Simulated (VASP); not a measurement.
Here is a VASP 6.6.1 calculation.

The input POSCAR:

```
HBr
1.0
   11.7015812861      0.0000000000      0.0000000000
    0.0000000000     12.2015812861      0.0000000000
    0.0000000000      0.0000000000     12.7015812861
Br H
1 1
Direct
    0.5332239300      0.5206789100      0.4517164100
    0.4770437700      0.4930923800      0.5482870400
```

Contents of INCAR.step1:

```
SYSTEM = HBr
PREC = Accurate
ENCUT = 440
ISMEAR = 0
SIGMA = 0.005
LREAL = .FALSE.
LASPH = .TRUE.
NELM = 120
NBANDS = 11
GGA = PE
ALGO = Normal
EDIFF = 1E-5
LWAVE = .TRUE.
LCHARG = .FALSE.
GGA_COMPAT = .FALSE.
NELMDL = -8
```

INCAR.step2

```
SYSTEM = HBr
PREC = Accurate
ENCUT = 440
EDIFF = 1E-6
ISMEAR = 0
SIGMA = 0.005
LREAL = .FALSE.
LASPH = .TRUE.
NELM = 120
ALGO = Normal
ISIF = 2
LWAVE = .FALSE.
LCHARG = .FALSE.
METAGGA = R2SCAN
LMIXTAU = .TRUE.
NBANDS = 11
ISTART = 1
GGA_COMPAT = .FALSE.
```

Contents of KPOINTS:

```
Automatic mesh
0
G
  1 1 1
  0 0 0
```

Potentials or basis: VASP PAW PBE potentials, release 64 (Br, H).

The run is started by

```console
$ cat potpaw_PBE.64/Br/POTCAR potpaw_PBE.64/H/POTCAR > POTCAR
$ cp INCAR.step1 INCAR
$ mpirun -np 1 vasp_gam > vasp.out
$ cp INCAR.step2 INCAR
$ mpirun -np 1 vasp_gam > vasp.out
```

**Question.** Estimate the largest force.

**Answer.** 0.295 eV/Å.

**Question.** Predict the gap between the frontier levels.

**Answer.** 6.71 eV.

Forces in eV/Å, atoms in the order of the input:
```
Br  -0.134 -0.070  0.253
H    0.134  0.070 -0.253
```

Caveat: the PAW data sets were made with another functional, which shifts forces and pressure a little.

Run time: the r2SCAN single point behind this (2 atoms in its input) took 9.1 min on one MPI rank of Intel Xeon 8259CL. The host was shared with other jobs, which can slow a run.
